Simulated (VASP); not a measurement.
# LiF (F-43m) in VASP: G0W0 quasiparticle levels with PBEsol

Aim: the G0W0 quasiparticle levels of LiF with PBEsol.

All numbers are computed with VASP 6.6.1; they aren't measurements. Logs are shortened: lines on timing, memory, paths and dates and some standing lists are left out, and cuts for length are marked.

## (1) The cell of the first run

The structure is cubic, space group F-43m (No. 216). The conventional cell has a = 4.289 Å, b = 4.289 Å, c = 4.289 Å, α = 90.00°, β = 90.00°, γ = 90.00°. Within 2.5 Å of Li (site symmetry -43m) lie 4 F at 1.86 Å. F (site symmetry -43m) has 4 Li at 1.86 Å within 2.5 Å.

## (2) G0W0 quasiparticle levels, PBEsol

Contents of POSCAR:

```
LiF
1.0
    0.0000000000      2.1446105498      2.1446105498
    2.1446105498      0.0000000000      2.1446105498
    2.1446105498      2.1446105498      0.0000000000
Li F
1 1
Direct
    0.0000000000      0.0000000000      0.0000000000
    0.2500000000      0.2500000000      0.2500000000
```

Contents of INCAR.step1:

```
SYSTEM = LiF
ALGO     = Normal         ! electronic algorithm
EDIFF    = 1E-8           ! SCF threshold, eV
ENCUT    = 500            ! plane-wave cutoff, eV
GGA      = PS             ! functional
ISMEAR   = 0              ! smearing method
LASPH    = .TRUE.         ! aspherical terms in the spheres
LCHARG   = .FALSE.        ! write CHGCAR
LREAL    = .FALSE.        ! projectors in reciprocal space
LWAVE    = .TRUE.         ! write WAVECAR
NELM     = 100            ! most SCF steps
PREC     = Accurate       ! precision mode
SIGMA    = 0.01           ! smearing width, eV
```

Contents of INCAR.step2:

```
SYSTEM = LiF
ALGO     = Exact          ! electronic algorithm
EDIFF    = 1E-8           ! SCF threshold, eV
ENCUT    = 500            ! plane-wave cutoff, eV
GGA      = PS             ! functional
ISMEAR   = 0              ! smearing method
ISTART   = 1            
LASPH    = .TRUE.         ! aspherical terms in the spheres
LCHARG   = .FALSE.        ! write CHGCAR
LOPTICS  = .TRUE.         ! frequency-dependent dielectric function
LREAL    = .FALSE.        ! projectors in reciprocal space
LWAVE    = .TRUE.         ! write WAVECAR
NBANDS   = 55             ! bands
NELM     = 1              ! most SCF steps
PREC     = Accurate       ! precision mode
SIGMA    = 0.01           ! smearing width, eV
```

Contents of INCAR.step3:

```
SYSTEM = LiF
ALGO     = EVGW0          ! electronic algorithm
EDIFF    = 1E-8           ! SCF threshold, eV
ENCUT    = 500            ! plane-wave cutoff, eV
ENCUTGW  = 200.0          ! cutoff of the response function
GGA      = PS             ! functional
ISMEAR   = 0              ! smearing method
ISTART   = 1            
LASPH    = .TRUE.         ! aspherical terms in the spheres
LCHARG   = .FALSE.        ! write CHGCAR
LREAL    = .FALSE.        ! projectors in reciprocal space
LWAVE    = .FALSE.        ! write WAVECAR
NBANDS   = 55             ! bands
NBANDSGW = 12           
NELMGW   = 1            
NOMEGA   = 96             ! frequency points
OMEGAMAX = 20           
PREC     = Accurate       ! precision mode
PRECFOCK = Fast         
SIGMA    = 0.01           ! smearing width, eV
```

Contents of KPOINTS:

```
k-points
0
G
  6 6 6
  0 0 0
```

Potentials or basis: VASP PAW PBE potentials, release 64 (Li_GW, F_GW).

On the command line:

```sh
> cat potpaw_PBE.64/Li_GW/POTCAR potpaw_PBE.64/F_GW/POTCAR > POTCAR
> cp INCAR.step1 INCAR
> mpirun -np 1 vasp_std > vasp.out
> cp INCAR.step2 INCAR
> mpirun -np 1 vasp_std > vasp.out
> cp INCAR.step3 INCAR
> mpirun -np 1 vasp_std > vasp.out
```

OUTCAR:

```text
SYSTEM = LiF
   EDIFF = 1E-8
   ENCUT = 500
   ENCUTGW = 200.0
   GGA = PS
   ISMEAR = 0
   ISTART = 1
   LASPH = .TRUE.
   LREAL = .FALSE.
   NELMGW = 1
   PREC = Accurate
   PRECFOCK = Fast

 ion  position               nearest neighbor table
   1  0.000  0.000  0.000-   2 1.86   2 1.86   2 1.86   2 1.86
   2  0.250  0.250  0.250-   1 1.86   1 1.86   1 1.86   1 1.86

  LATTYP: Found a face centered cubic cell.
 ALAT       =     4.2892210996

  Lattice vectors:

 A1 = (   0.0000000000,   2.1446105498,   2.1446105498)
 A2 = (   2.1446105498,   0.0000000000,   2.1446105498)
 A3 = (   2.1446105498,   2.1446105498,   0.0000000000)

Analysis of symmetry for initial positions (statically):
=====================================================================
 Subroutine PRICEL returns:
 Original cell was already a primitive cell.

 Routine SETGRP: Setting up the symmetry group for a
 face centered cubic supercell.

 Subroutine GETGRP returns: Found 24 space group operations
 (whereof 24 operations were pure point group operations)
 out of a pool of 48 trial point group operations.

The static configuration has the point symmetry T_d .

Analysis of symmetry for dynamics (positions and initial velocities):
=====================================================================
 Subroutine PRICEL returns:
 Original cell was already a primitive cell.

 Routine SETGRP: Setting up the symmetry group for a
 face centered cubic supercell.

 Subroutine GETGRP returns: Found 24 space group operations
 (whereof 24 operations were pure point group operations)
 out of a pool of 48 trial point group operations.

The dynamic configuration has the point symmetry T_d .

 Subroutine INISYM returns: Found 24 space group operations
 (whereof 24 operations are pure point group operations),
 and found     1 'primitive' translations

----------------------------------------------------------------------------------------

                                     Primitive cell

  volume of cell :      19.7276

  direct lattice vectors                    reciprocal lattice vectors
     0.000000000  2.144610550  2.144610550    -0.233142563  0.233142563  0.233142563
     2.144610550  0.000000000  2.144610550     0.233142563 -0.233142563  0.233142563
     2.144610550  2.144610550  0.000000000     0.233142563  0.233142563 -0.233142563

  length of vectors
     3.032937326  3.032937326  3.032937326     0.403814764  0.403814764  0.403814764

  position of ions in fractional coordinates (direct lattice)
     0.000000000  0.000000000  0.000000000
     0.250000000  0.250000000  0.250000000

  ion indices of the primitive-cell ions
   primitive index   ion index
                 1           1
                 2           2

----------------------------------------------------------------------------------------

 KPOINTS: k-points

Automatic generation of k-mesh.
 Grid dimensions read from file:
 generate k-points for:    6    6    6

 Generating k-lattice:

  Cartesian coordinates                     Fractional coordinates (reciprocal lattice)
    -0.038857094  0.038857094  0.038857094     0.166666667  0.000000000  0.000000000
     0.038857094 -0.038857094  0.038857094     0.000000000  0.166666667  0.000000000
     0.038857094  0.038857094 -0.038857094     0.000000000  0.000000000  0.166666667

  Length of vectors
     0.067302461  0.067302461  0.067302461

  Shift w.r.t. Gamma in fractional coordinates (k-lattice)
     0.000000000  0.000000000  0.000000000

 Subroutine IBZKPT returns following result:
 ===========================================

 Found     16 irreducible k-points:

 Following reciprocal coordinates:
            Coordinates               Weight
  0.000000  0.000000  0.000000      1.000000
  0.166667  0.000000  0.000000      8.000000
  0.333333  0.000000  0.000000      8.000000
  0.500000  0.000000  0.000000      4.000000
  0.166667  0.166667  0.000000      6.000000
  0.333333  0.166667  0.000000     24.000000
[... 8 lines left out ...]
 -0.333333  0.333333  0.166667     24.000000
 -0.333333  0.500000  0.166667     12.000000
   k-points           NKPTS =     16   k-points in BZ     NKDIM =    216   number of bands    NBANDS=     55
   number of dos      NEDOS =    301   number of ions     NIONS =      2
   total plane-waves  NPLWV =  13824
   dimension x,y,z NGX =    24 NGY =   24 NGZ =   24
   dimension x,y,z NGXF=    48 NGYF=   48 NGZF=   48
   ions per type =               1   1
   NGX,Y,Z   is equivalent  to a cutoff of  13.16, 13.16, 13.16 a.u.
   NGXF,Y,Z  is equivalent  to a cutoff of  26.31, 26.31, 26.31 a.u.
 SYSTEM =  LiF
   PREC   = accura    normal or accurate (medium, high low for compatibility)
   ISTART =      1    job   : 0-new  1-cont  2-samecut
   ICHARG =      0    charge: 1-file 2-atom 10-const
   ISPIN  =      1    spin polarized calculation?
   LNONCOLLINEAR =      F non collinear calculations
   LSORBIT =      F    spin-orbit coupling
   LASPH  =      T    aspherical Exc in radial PAW
   ENCUT  =  500.0 eV  36.75 Ry    6.06 a.u.   5.53  5.53  5.53*2*pi/ulx,y,z
   NELM   =     60;   NELMIN=  2; NELMDL=  0     # of ELM steps
   EDIFF  = 0.1E-07   stopping-criterion for ELM
   LREAL  =      F    real-space projection
   EDIFFG = 0.1E-06   stopping-criterion for IOM
   NSW    =      0    number of steps for IOM
   IBRION =     -1    ionic relax: 0-MD 1-quasi-New 2-CG
   NFREE  =      0    steps in history (QN), initial steepest desc. (CG)
   ISIF   =      0    stress and relaxation
   ISYM   =      3    0-nonsym 1-usesym 2-fastsym
   POTIM  = 0.5000    time-step for ionic-motion
   TEBEG  =    0.0;   TEEND  =   0.0 temperature during run
   PSTRESS=    0.0 pullay stress
   NELECT =       8.0000    total number of electrons
   NUPDOWN=      -1.0000    fix difference up-down
   EMIN   =  10.00;   EMAX   =-10.00  energy-range for DOS
   EFERMI =   0.00;   METHOD = LEGACY
   ISMEAR =     0;   SIGMA  =   0.01  broadening in eV -4-tet -1-fermi 0-gaus
   EFERMI_NEDOS =   21; number of points for ismear=-14 and -15
   IALGO  =     38    algorithm
   IMIX   =      4    mixing-type and parameters
     AMIX     =   0.40;   BMIX     =  1.00
     AMIX_MAG =   1.60;   BMIX_MAG =  1.00
  volume/ion in A,a.u.               =       9.86        66.56
  Fermi-wavevector in a.u.,A,eV,Ry     =   1.211750  2.289876 19.977955  1.468338
  Thomas-Fermi vector in A             =   2.347256
   LORBIT       =      0    0 simple, 1 ext, 2 COOP (PROOUT), +10 PAW based schemes
   GGA     = PS    functional components
   LHFCALC =     T    Hartree Fock is set to
   PRECFOCK=fast      Normal, Fast or Accurate (Low or Medium for compatibility)
   ENCUT4O =  -1.0   cutoff for four orbital integrals eV
   NKREDX  =     1    reduce k-point grid by
   NKREDY  =     1    reduce k-point grid by
   NKREDZ  =     1    reduce k-point grid by
   AEXX    =    1.0000 exact exchange contribution
   HFSCREEN=    0.0000 screening length (either q_TF or 0.3 A-1)
   HFSCREENC=   0.0000 screening length for correlation (either q_TF or 0.3 A-1)
   ENCUTFOCK=  -1.0 apply spherical cutoff to Coloumb kernel
   IVDW    =     0    specifies the selected vdW correction
   LEPSILON=     F    determine dielectric tensor
   LRPA    =     F    only Hartree local field effects (RPA)
   LRPAFORCE           =     F    calculate RPA forces
   ENCUTGW             = 200.0    cutoff for response function in eV
   ENCUTGWSOFT         = 160.0    soft cutoff for Coulomb kernel in GW response function in eV
   ENCUTLF             =  -1.0    cutoff for local field effects
   NELMGW              =     1    number of iterations in solving QP/BSE equation
   NELMHF              =     1    number of iterations in the inner HF iteration
   NKREDLFX            =     1    NKREDLFY  =   1   NKREDLFZ  =   1
 non-spin polarized calculation
 Gauss-broadening in eV      SIGMA  =   0.01
  energy-cutoff  :      500.00
  volume of cell :       19.73
 maximum number of plane-waves:       531
 NGX is ok and might be reduce to    24
  NGX = 14; NGY = 14; NGZ = 14
   NGX = 11   NGY = 11   NGZ = 11
 maximum number of plane-waves:       138

 QP shifts <psi_nk| G(iteration)W_0 |psi_nk>: iteration 1
 for sc-GW calculations column KS-energies equals QP-energies in previous step
 and V_xc(KS)=  KS-energies - (<T + V_ion + V_H > + <T+V_H+V_ion>^1  + <V_x>^1)

 k-point   1 :       0.0000    0.0000    0.0000
  band No.  KS-energies  QP-energies   sigma(KS)   V_xc(KS)     V^pw_x(r,r')   Z            occupation Imag(sigma)

      1     -23.6966     -27.6760     -28.0123     -22.3306     -36.6862       0.7004       2.0000       0.8549
      2      -4.4372      -7.2090     -25.8448     -22.4064     -30.3750       0.8061       2.0000       0.0372
      3      -4.4372      -7.2090     -25.8448     -22.4064     -30.3750       0.8061       2.0000       0.0372
      4      -4.4372      -7.2090     -25.8448     -22.4064     -30.3750       0.8061       2.0000       0.0372
      5       3.3179       4.9677      -6.7164      -8.5672      -4.1339       0.8914       0.0000      -0.0315
      6      14.9736      17.4855      -5.0844      -7.9333      -1.9607       0.8817       0.0000      -0.0477
      7      14.9736      17.4855      -5.0844      -7.9333      -1.9607       0.8817       0.0000      -0.0477
      8      14.9736      17.4855      -5.0844      -7.9333      -1.9607       0.8817       0.0000      -0.0477
      9      23.5748      25.3240      -5.4166      -7.2944      -1.5615       0.9315       0.0000      -0.6039
     10      23.5748      25.3240      -5.4166      -7.2944      -1.5615       0.9315       0.0000      -0.6039
     11      23.5748      25.3240      -5.4166      -7.2944      -1.5615       0.9315       0.0000      -0.6039
     12      24.8813      27.1708      -6.0435      -8.7248      -2.5152       0.8539       0.0000      -0.3663

 k-point   2 :       0.1667    0.0000    0.0000
  band No.  KS-energies  QP-energies   sigma(KS)   V_xc(KS)     V^pw_x(r,r')   Z            occupation Imag(sigma)
[... 225 lines left out ...]
      1     -23.4019     -27.1610     -28.5487     -22.8508     -37.1711       0.6597       2.0000       0.7523
      2      -5.9061      -8.9401     -23.5948     -19.7911     -27.9482       0.7976       2.0000       0.0458
      3      -5.3793      -8.2983     -24.2163     -20.5666     -28.5936       0.7998       2.0000       0.0425
      4      -5.2157      -8.1723     -24.6954     -21.0037     -29.1499       0.8009       2.0000       0.0421
      5       7.0178       8.8354      -6.2218      -8.2787      -3.5447       0.8837       0.0000      -0.0347
      6      11.0811      13.3081      -8.3347     -10.9284      -5.4674       0.8586       0.0000      -0.0457
      7      12.9924      15.3778      -6.5976      -9.3710      -3.3870       0.8601       0.0000      -0.0534
      8      15.5963      18.0588      -7.9897     -10.9356      -4.6021       0.8359       0.0000      -0.1039
      9      18.0069      20.4852      -5.6336      -8.4909      -2.2770       0.8674       0.0000      -0.0987
     10      24.4011      27.2083      -6.7462      -9.9385      -3.0163       0.8794       0.0000      -0.4682
     11      25.6625      27.8092      -5.6419      -8.1688      -1.9265       0.8495       0.0000      -0.4130
     12      28.8851      31.8482      -6.2085      -9.5263      -2.7185       0.8931       0.0000      -0.5272
```

Run time: 70 s. Hardware: 1 thread of Intel Xeon 6975P-C (Granite Rapids), shared host; peak memory 0.33 GiB.

What came out:

| Quantity | Value |
| --- | --- |
| Quasiparticle gap | 12.18 eV |
| Least direct quasiparticle gap | 12.18 eV |
| Band gap of the starting levels on the mesh | 7.76 eV |
| Least direct gap of the starting levels on the mesh | 7.76 eV |

Caveat: the k points lie up to 0.42 Å⁻¹ apart; bands, screening cutoff and mesh are small and nothing is extrapolated, so the quasiparticle values aren't converged; the structure was generated, so it needn't be the stable form of LiF.
